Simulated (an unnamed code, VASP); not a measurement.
# HC18F in VASP and in the unnamed code

```xyz
20
Lattice="7.3980 0.0000 0.0000 -3.6990 6.4069 0.0000 0.0000 0.0000 12.0000" Properties=species:S:1:pos:R:3 pbc="T T T"
C    -0.0679   -0.0338    0.9105
C     1.1966    0.6869    0.9207
C    -1.3093    2.1026    0.9355
C    -0.0552    2.8201    1.3012
C    -2.5163    4.2406    1.2833
C    -1.2502    4.9582    0.9448
C     2.4193   -0.0250    0.8483
C     3.6505    0.6809    0.8005
C     1.2083    2.0906    0.9848
C     2.4181    2.8026    0.9205
C    -0.0608    4.2661    0.9380
C     1.1851    4.9578    0.8370
C     4.8824   -0.0302    0.7947
C     6.1122    0.6778    0.8360
C     3.6462    2.1003    0.8472
C     4.8943    2.7859    0.9424
C     2.4099    4.2579    0.9109
C     3.6145    4.9728    0.9735
F    -0.0831    2.8345    2.8100
H    -2.4970    4.2268    2.4003
```

Alike in both runs: functional PBE; dispersion D3(BJ); k mesh 2 × 2 × 1; occupations gaussian, width 0.05 eV; no spin polarisation.

The unnamed code relaxed the structure, and its values are those at the end. VASP's run is a single point on that final structure, the one shown.

|  | VASP | unnamed code |
| --- | --- | --- |
| version | VASP 6.6.1 | unnamed code |
| potentials or method | VASP PAW PBE potentials, release 64 (C, F, H) | scalar-relativistic, plane waves, PAW |
| plane-wave cutoff (eV) | 520 | 420 |
| valence electrons in the cell | 80 | 80 |

```csv
,VASP,unnamed code,unnamed code less VASP
rms of the force components (eV/Å),0.034,0.011,-0.0233
```

The k mesh is coarse, so the values compare programs but aren't converged.

Time and hardware:

|  | VASP | unnamed code |
| --- | --- | --- |
| wall time | not given | 63 s |
| run on | 1 core | 1 thread |
| processor | Intel Xeon Platinum 8259CL (Skylake/Cascade Lake) | Arm Neoverse V2 |
| launch command | `mpirun -np 1 vasp_std > vasp.out` | `dft run input.yaml --threads 1 --pin off --max-ram 3072MiB --backend cpu --events-out ev --progress --plain --runs-dir out` |

Each run was timed once on a host shared with other jobs, which can slow it. The unnamed code's time covers its whole relaxation, of 12 steps. The unnamed code was a development build. These times show the scale of the cost.
